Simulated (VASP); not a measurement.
# AgI (F-43m) in VASP: further runs

The runs below take AgI through single point, with LDA.

All numbers are computed with VASP 6.6.1; they aren't measurements. Logs are shortened: lines on timing, memory, paths and dates and some standing lists are left out, and cuts for length are marked.

## 1. The cell of the first run

The structure is cubic, space group F-43m (No. 216). The conventional cell has a = 6.430 Å, b = 6.430 Å, c = 6.430 Å, α = 90.00°, β = 90.00°, γ = 90.00°. Within 3.7 Å of I (site symmetry -43m) lie 4 Ag at 2.78 Å. Within 3.7 Å of Ag (site symmetry -43m) lie 4 I at 2.78 Å.

## 2. Single point, LDA

The input, INCAR:

```
SYSTEM = AgI
PREC = Accurate
ENCUT = 500
EDIFF = 1E-6
ISMEAR = -1
SIGMA = 0.05
LREAL = .False.
LASPH = .True.
NELM = 120
ALGO = Normal
ISIF = 2
LWAVE = .False.
LCHARG = .True.
LELF = .True.
LVHAR = .True.
NBANDS = 16
GGA_COMPAT = .False.
```

The input, KPOINTS:

```
regular mesh
0
Gamma
  7 7 7
  0 0 0
```

The input, POSCAR:

```
AgI
1.0
    0.0000000000      3.2147778690      3.2147778690
    3.2147778690      0.0000000000      3.2147778690
    3.2147778690      3.2147778690      0.0000000000
I Ag
1 1
Direct
    0.7500000000      0.7500000000      0.7500000000
    0.0000000000      0.0000000000      0.0000000000
```

Potentials or basis: VASP PAW LDA potentials, release 64 (I, Ag).

Run with:

```bash
$ cat potpaw_LDA.64/I/POTCAR potpaw_LDA.64/Ag/POTCAR > POTCAR
$ mpirun -np 1 vasp_std > vasp.out
```

OUTCAR:

```text
SYSTEM = AgI
   PREC = Accurate
   ENCUT = 500
   EDIFF = 1E-6
   ISMEAR = -1
   LREAL = .False.
   LASPH = .True.
   NELM = 120
   ISIF = 2

 ion  position               nearest neighbor table
   1  0.750  0.750  0.750-   2 2.78   2 2.78   2 2.78   2 2.78
   2  0.000  0.000  0.000-   1 2.78   1 2.78   1 2.78   1 2.78

  LATTYP: Found a face centered cubic cell.
 ALAT       =     6.4295557380

  Lattice vectors:

 A1 = (   0.0000000000,   3.2147778690,   3.2147778690)
 A2 = (   3.2147778690,   0.0000000000,   3.2147778690)
 A3 = (   3.2147778690,   3.2147778690,   0.0000000000)

Analysis of symmetry for initial positions (statically):
=====================================================================
 Subroutine PRICEL returns:
 Original cell was already a primitive cell.

 Routine SETGRP: Setting up the symmetry group for a
 face centered cubic supercell.

 Subroutine GETGRP returns: Found 24 space group operations
 (whereof 24 operations were pure point group operations)
 out of a pool of 48 trial point group operations.

The static configuration has the point symmetry T_d .

Analysis of symmetry for dynamics (positions and initial velocities):
=====================================================================
 Subroutine PRICEL returns:
 Original cell was already a primitive cell.

 Routine SETGRP: Setting up the symmetry group for a
 face centered cubic supercell.

 Subroutine GETGRP returns: Found 24 space group operations
 (whereof 24 operations were pure point group operations)
 out of a pool of 48 trial point group operations.

The dynamic configuration has the point symmetry T_d .

 Subroutine INISYM returns: Found 24 space group operations
 (whereof 24 operations are pure point group operations),
 and found     1 'primitive' translations

----------------------------------------------------------------------------------------

                                     Primitive cell

  volume of cell :      66.4482

  direct lattice vectors                    reciprocal lattice vectors
     0.000000000  3.214777869  3.214777869    -0.155531741  0.155531741  0.155531741
     3.214777869  0.000000000  3.214777869     0.155531741 -0.155531741  0.155531741
     3.214777869  3.214777869  0.000000000     0.155531741  0.155531741 -0.155531741

  length of vectors
     4.546382462  4.546382462  4.546382462     0.269388878  0.269388878  0.269388878

  position of ions in fractional coordinates (direct lattice)
     0.750000000  0.750000000  0.750000000
     0.000000000  0.000000000  0.000000000

  ion indices of the primitive-cell ions
   primitive index   ion index
                 1           1
                 2           2

----------------------------------------------------------------------------------------

 KPOINTS: regular mesh

Automatic generation of k-mesh.
 Grid dimensions read from file:
 generate k-points for:    7    7    7

 Generating k-lattice:

  Cartesian coordinates                     Fractional coordinates (reciprocal lattice)
    -0.022218820  0.022218820  0.022218820     0.142857143  0.000000000  0.000000000
     0.022218820 -0.022218820  0.022218820     0.000000000  0.142857143  0.000000000
     0.022218820  0.022218820 -0.022218820     0.000000000  0.000000000  0.142857143

  Length of vectors
     0.038484125  0.038484125  0.038484125

  Shift w.r.t. Gamma in fractional coordinates (k-lattice)
     0.000000000  0.000000000  0.000000000

 Subroutine IBZKPT returns following result:
 ===========================================

 Found     20 irreducible k-points:

 Following reciprocal coordinates:
            Coordinates               Weight
  0.000000  0.000000  0.000000      1.000000
  0.142857  0.000000  0.000000      8.000000
  0.285714  0.000000  0.000000      8.000000
  0.428571  0.000000  0.000000      8.000000
  0.142857  0.142857  0.000000      6.000000
  0.285714  0.142857  0.000000     24.000000
[... 12 lines left out ...]
 -0.428571  0.428571  0.142857     24.000000
 -0.285714  0.428571  0.142857     24.000000
   k-points           NKPTS =     20   k-points in BZ     NKDIM =     20   number of bands    NBANDS=     16
   number of dos      NEDOS =    301   number of ions     NIONS =      2
   total plane-waves  NPLWV =  46656
   dimension x,y,z NGX =    36 NGY =   36 NGZ =   36
   dimension x,y,z NGXF=    72 NGYF=   72 NGZF=   72
   ions per type =               1   1
   NGX,Y,Z   is equivalent  to a cutoff of  13.16, 13.16, 13.16 a.u.
   NGXF,Y,Z  is equivalent  to a cutoff of  26.33, 26.33, 26.33 a.u.
 SYSTEM =  AgI
   PREC   = accura    normal or accurate (medium, high low for compatibility)
   ISTART =      0    job   : 0-new  1-cont  2-samecut
   ICHARG =      2    charge: 1-file 2-atom 10-const
   ISPIN  =      1    spin polarized calculation?
   LNONCOLLINEAR =      F non collinear calculations
   LSORBIT =      F    spin-orbit coupling
   LASPH  =      T    aspherical Exc in radial PAW
   ENCUT  =  500.0 eV  36.75 Ry    6.06 a.u.   8.29  8.29  8.29*2*pi/ulx,y,z
   NELM   =    120;   NELMIN=  2; NELMDL= -5     # of ELM steps
   EDIFF  = 0.1E-05   stopping-criterion for ELM
   LREAL  =      F    real-space projection
   EDIFFG = 0.1E-04   stopping-criterion for IOM
   NSW    =      0    number of steps for IOM
   IBRION =     -1    ionic relax: 0-MD 1-quasi-New 2-CG
   NFREE  =      0    steps in history (QN), initial steepest desc. (CG)
   ISIF   =      2    stress and relaxation
   ISYM   =      2    0-nonsym 1-usesym 2-fastsym
   POTIM  = 0.5000    time-step for ionic-motion
   TEBEG  =    0.0;   TEEND  =   0.0 temperature during run
   PSTRESS=    0.0 pullay stress
   NELECT =      18.0000    total number of electrons
   NUPDOWN=      -1.0000    fix difference up-down
   EMIN   =  10.00;   EMAX   =-10.00  energy-range for DOS
   EFERMI =   0.00;   METHOD = LEGACY
   ISMEAR =    -1;   SIGMA  =   0.05  broadening in eV -4-tet -1-fermi 0-gaus
   EFERMI_NEDOS =   21; number of points for ismear=-14 and -15
   IALGO  =     38    algorithm
   IMIX   =      4    mixing-type and parameters
     AMIX     =   0.40;   BMIX     =  1.00
     AMIX_MAG =   1.60;   BMIX_MAG =  1.00
  volume/ion in A,a.u.               =      33.22       224.21
  Fermi-wavevector in a.u.,A,eV,Ry     =   1.059265  2.001721 15.266318  1.122043
  Thomas-Fermi vector in A             =   2.194604
   LORBIT       =      0    0 simple, 1 ext, 2 COOP (PROOUT), +10 PAW based schemes
   GGA     = CA    functional components
   LHFCALC =     F    Hartree Fock is set to
   AEXX    =    0.0000 exact exchange contribution
   IVDW    =     0    specifies the selected vdW correction
   LEPSILON=     F    determine dielectric tensor
   LRPA    =     F    only Hartree local field effects (RPA)
 non-spin polarized calculation
  energy-cutoff  :      500.00
  volume of cell :       66.45
 maximum number of plane-waves:      1716
 NGX is ok and might be reduce to    36
   NGX = 17   NGY = 17   NGZ = 17

 number of electron      17.9999997 magnetization

 Free energy of the ion-electron system (eV)
  ---------------------------------------------------
  ext. energy  EPLUGINS =         0.00000000
  ---------------------------------------------------
  free energy    TOTEN  =        -6.11191143 eV

  energy without entropy =       -6.11191117  energy(sigma->0) =       -6.11191130

 E-fermi :   3.8341     XC(G=0):  -8.9885

 val. band max:        3.2558209441   @ k =   0.0000   0.0000   0.0000
 cond. band min:       4.3448964688   @ k =   0.0000   0.0000   0.0000
 fundamental gap:      1.0890755247
 Fermi energy:         3.8340681242

 k-point     1 :       0.0000    0.0000    0.0000
  band No.  band energies     occupation
      1      -9.7744      2.00000
      2      -1.1896      2.00000
      3      -1.1896      2.00000
      4      -1.1896      2.00000
      5      -0.0028      2.00000
      6      -0.0028      2.00000
[... 8 lines left out ...]
     15      13.3355      0.00000
     16      13.3355      0.00000

 k-point     2 :       0.1429    0.0000    0.0000
  band No.  band energies     occupation
      1      -9.7171      2.00000
      2      -1.2255      2.00000
      3      -1.1532      2.00000
      4      -1.1532      2.00000
      5      -0.0079      2.00000
      6      -0.0079      2.00000
[... 8 lines left out ...]
     15      12.5633      0.00000
     16      12.6573      0.00000

 k-point     3 :       0.2857    0.0000    0.0000
  band No.  band energies     occupation
      1      -9.5835      2.00000
      2      -1.2533      2.00000
      3      -1.0749      2.00000
      4      -1.0749      2.00000
      5      -0.0034      2.00000
      6      -0.0034      2.00000
[... 8 lines left out ...]
     15      12.5406      0.00000
     16      12.5406      0.00000

 k-point     4 :       0.4286    0.0000    0.0000
  band No.  band energies     occupation
      1      -9.4710      2.00000
      2      -1.1745      2.00000
      3      -1.0184      2.00000
      4      -1.0184      2.00000
      5       0.0227      2.00000
      6       0.0227      2.00000
[... 8 lines left out ...]
     15      13.6533      0.00000
     16      13.6533      0.00000

 k-point     5 :       0.1429    0.1429    0.0000
  band No.  band energies     occupation
      1      -9.6981      2.00000
      2      -1.2713      2.00000
      3      -1.1215      2.00000
      4      -1.1215      2.00000
      5      -0.0364      2.00000
      6       0.0146      2.00000
[... 8 lines left out ...]
     15      13.3483      0.00000
     16      13.4337      0.00000

 k-point     6 :       0.2857    0.1429    0.0000
  band No.  band energies     occupation
      1      -9.5897      2.00000
      2      -1.3153      2.00000
      3      -1.0476      2.00000
      4      -1.0363      2.00000
      5      -0.0499      2.00000
      6       0.0290      2.00000
[... 8 lines left out ...]
     15      13.3247      0.00000
     16      13.7015      0.00000

 k-point     7 :       0.4286    0.1429    0.0000
  band No.  band energies     occupation
      1      -9.4690      2.00000
      2      -1.2330      2.00000
      3      -0.9858      2.00000
      4      -0.9673      2.00000
      5      -0.0089      2.00000
      6       0.0400      2.00000
[... 8 lines left out ...]
     15      13.5102      0.00000
     16      14.0694      0.00000

 k-point     8 :      -0.4286    0.1429    0.0000
  band No.  band energies     occupation
      1      -9.4306      2.00000
      2      -1.0997      2.00000
      3      -1.0011      2.00000
      4      -0.9642      2.00000
      5       0.0038      2.00000
      6       0.0147      2.00000
[... 8 lines left out ...]
     15      13.4625      0.00000
     16      13.7270      0.00000

 k-point     9 :      -0.2857    0.1429    0.0000
  band No.  band energies     occupation
      1      -9.5065      2.00000
      2      -1.2029      2.00000
      3      -1.0394      2.00000
      4      -1.0244      2.00000
      5      -0.0299      2.00000
      6       0.0330      2.00000
[... 8 lines left out ...]
     15      13.2037      0.00000
     16      14.0825      0.00000
[... 96 lines left out ...]
 k-point    15 :       0.4286    0.4286    0.0000
  band No.  band energies     occupation
      1      -9.3709      2.00000
      2      -1.5090      2.00000
      3      -0.7027      2.00000
      4      -0.7027      2.00000
      5       0.0376      2.00000
      6       0.0857      2.00000
[... 8 lines left out ...]
     15      13.9909      0.00000
     16      15.6691      0.00000

 k-point    16 :      -0.4286    0.4286    0.0000
  band No.  band energies     occupation
      1      -9.3493      2.00000
      2      -1.4319      2.00000
      3      -0.7030      2.00000
      4      -0.6557      2.00000
      5       0.0663      2.00000
      6       0.1750      2.00000
[... 8 lines left out ...]
     15      14.2428      0.00000
     16      15.3469      0.00000

 k-point    17 :       0.4286    0.2857    0.1429
  band No.  band energies     occupation
      1      -9.4873      2.00000
      2      -1.3054      2.00000
      3      -0.9830      2.00000
      4      -0.9287      2.00000
      5      -0.0445      2.00000
      6       0.0451      2.00000
[... 8 lines left out ...]
     15      14.1679      0.00000
     16      14.9788      0.00000

 k-point    18 :      -0.4286    0.2857    0.1429
  band No.  band energies     occupation
      1      -9.4025      2.00000
      2      -1.1503      2.00000
      3      -0.9888      2.00000
      4      -0.8063      2.00000
      5      -0.0208      2.00000
      6       0.0275      2.00000
[... 8 lines left out ...]
     15      13.7749      0.00000
     16      14.8005      0.00000

 k-point    19 :      -0.4286    0.4286    0.1429
  band No.  band energies     occupation
      1      -9.3661      2.00000
      2      -1.3422      2.00000
      3      -0.8067      2.00000
      4      -0.6926      2.00000
      5       0.0260      2.00000
      6       0.0940      2.00000
[... 8 lines left out ...]
     15      14.5175      0.00000
     16      14.9573      0.00000

 k-point    20 :      -0.2857    0.4286    0.1429
  band No.  band energies     occupation
      1      -9.3562      2.00000
      2      -1.1666      2.00000
      3      -0.8992      2.00000
      4      -0.6688      2.00000
      5      -0.0767      2.00000
      6       0.1234      2.00000
[... 8 lines left out ...]
     15      13.9138      0.00000
     16      15.6760      0.00000

------------------------ aborting loop because EDIFF is reached ----------------------------------------

  FORCE on cell =-STRESS in cart. coord.  units (eV):
  Direction    XX          YY          ZZ          XY          YZ          ZX
  --------------------------------------------------------------------------------------
  -------------------------------------------------------------------------------------
  Total       -0.5857013     -0.5857013     -0.5857013      0.0000000      0.0000000      0.0000000
  in kB      -14.1222484    -14.1222484    -14.1222484      0.0000000      0.0000000      0.0000000
  external PRESSURE =     -14.1222484 kB  Pullay stress =       0.0000000 kB

 VOLUME and BASIS-vectors are now :
 -----------------------------------------------------------------------------
  energy-cutoff  :      500.00
  volume of cell :       66.45
      direct lattice vectors                 reciprocal lattice vectors
     0.000000000  3.214777869  3.214777869    -0.155531741  0.155531741  0.155531741
     3.214777869  0.000000000  3.214777869     0.155531741 -0.155531741  0.155531741
     3.214777869  3.214777869  0.000000000     0.155531741  0.155531741 -0.155531741

 POSITION                                       TOTAL-FORCE (eV/Angst)
 -----------------------------------------------------------------------------------
      4.82217      4.82217      4.82217         0.000000      0.000000      0.000000
      0.00000      0.00000      0.00000        -0.000000     -0.000000     -0.000000
 -----------------------------------------------------------------------------------
    total drift:                               -0.000000     -0.000000     -0.000000

  FREE ENERGIE OF THE ION-ELECTRON SYSTEM (eV)
  ---------------------------------------------------
  free  energy   TOTEN  =        -6.1119114302 eV

  energy  without entropy=       -6.1119111689  energy(sigma->0) =       -6.11191130
```

It took 21 s on 1 thread of Intel Xeon Platinum 8375C at 2.90GHz (Ice Lake), shared host; peak memory 0.18 GiB.

Results:

| Quantity | Value |
| --- | --- |
| Free energy | -6.1119 eV |
| Pressure | -1.4 GPa |
| Band gap on the k mesh | 1.09 eV, direct |

Levels at points of the mesh, in eV from the valence-band top:
| k point | band 6 | band 7 | band 8 | band 9 | band 10 | band 11 | band 12 | band 13 |
| --- | --- | --- | --- | --- | --- | --- | --- | --- |
| (0.00, 0.00, 0.00) | -3.26 | 0.00 | 0.00 | 0.00 | 1.09 | 5.58 | 5.58 | 5.58 |

Caveat: spin-orbit coupling is left out, which moves the levels of the heavy elements. LDA gaps usually lie below the measured ones, often by a third to a half.

## 3. Single point, LDA

This run uses another cell than the first one, of 33.90 Å³/atom, 1.020 times its volume.

The input, INCAR:

```
PREC = Accurate ; ENCUT = 500
EDIFF = 1E-6 ; ISMEAR = -1
SIGMA = 0.05 ; LREAL = F
LASPH = T ; NELM = 120
ALGO = Normal ; ISIF = 2
LWAVE = F ; LCHARG = T
LELF = T ; LVHAR = T
NBANDS = 16 ; GGA_COMPAT = F
```

The input, KPOINTS:

```
regular mesh
0
Gamma
  7 7 7
```

The input, POSCAR:

```
AgI
1.0
    0.0000000000      3.2365000000      3.2365000000
    3.2365000000      0.0000000000      3.2365000000
    3.2365000000      3.2365000000      0.0000000000
I Ag
1 1
Direct
    0.7500000000      0.7500000000      0.7500000000
    0.0000000000      0.0000000000      0.0000000000
```

Potentials or basis: VASP PAW LDA potentials, release 64 (I, Ag).

Run with:

```bash
$ cat potpaw_LDA.64/I/POTCAR potpaw_LDA.64/Ag/POTCAR > POTCAR
$ mpirun -np 1 vasp_std > vasp.out
```

It took 21 s on 1 thread of Intel Xeon Platinum 8375C at 2.90GHz (Ice Lake), shared host; peak memory 0.18 GiB.

Results (log left out):

| Property | Result |
| --- | --- |
| Free energy | -6.0973 eV |
| Pressure | -2.1 GPa |
| Band gap on the k mesh | 1.09 eV, direct |

Levels at points of the mesh, in eV from the valence-band top:
```csv
k point,band 7,band 8,band 9,band 10,band 11,band 12
"(0.00, 0.00, 0.00)",0.00,0.00,0.00,1.09,5.61,5.61
```

Caveat: spin-orbit coupling is left out, which moves the levels of the heavy elements.
